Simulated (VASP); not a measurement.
Input of a VASP 6.6.1 run:

The input INCAR:

```
SYSTEM = GaN
PREC = Accurate ; ENCUT = 600
EDIFF = 1E-6 ; ISMEAR = 0
SIGMA = 0.01 ; LREAL = .FALSE.
LASPH = .TRUE. ; NELM = 120
ALGO = Normal ; ISIF = 2
LWAVE = .FALSE. ; LCHARG = .FALSE.
GGA = PE ; NBANDS = 26
GGA_COMPAT = .FALSE.
```

File KPOINTS:

```
regular mesh
0
G
  6 6 4
  0 0 0
```

POSCAR

```
GaN
1.0
    3.2355570561      0.0000000000      0.0000000000
   -1.6177785281      2.8020748257      0.0000000000
    0.0000000000      0.0000000000      5.2562540101
Ga N
2 2
Direct
    0.3333333333      0.6666666667      0.0000000000
    0.6666666667      0.3333333333      0.5000000000
    0.3333333333      0.6666666667      0.3750000000
    0.6666666667      0.3333333333      0.8750000000
```

Potentials or basis: VASP PAW PBE potentials, release 64 (Ga_d, N).

The run is started by

```bash
$ cat potpaw_PBE.64/Ga_d/POTCAR potpaw_PBE.64/N/POTCAR > POTCAR
$ mpirun -np 1 vasp_std > vasp.out
```

Q: Predict the band gap on the k mesh.

A: 1.62 eV.

Q: What does it give for the pressure?

A: -2.2 GPa.

Q: What does it give for the largest force?

A: 0.121 eV/Å.

Stress tensor (GPa, compression positive):
```
-2.77  0.00  0.00
 0.00 -2.77  0.00
 0.00  0.00 -1.09
```

Run time: the PBE single point behind this (4 atoms in its input) took 53 s on one MPI rank of Intel Xeon 8481C. The host was shared, so the time is rough.
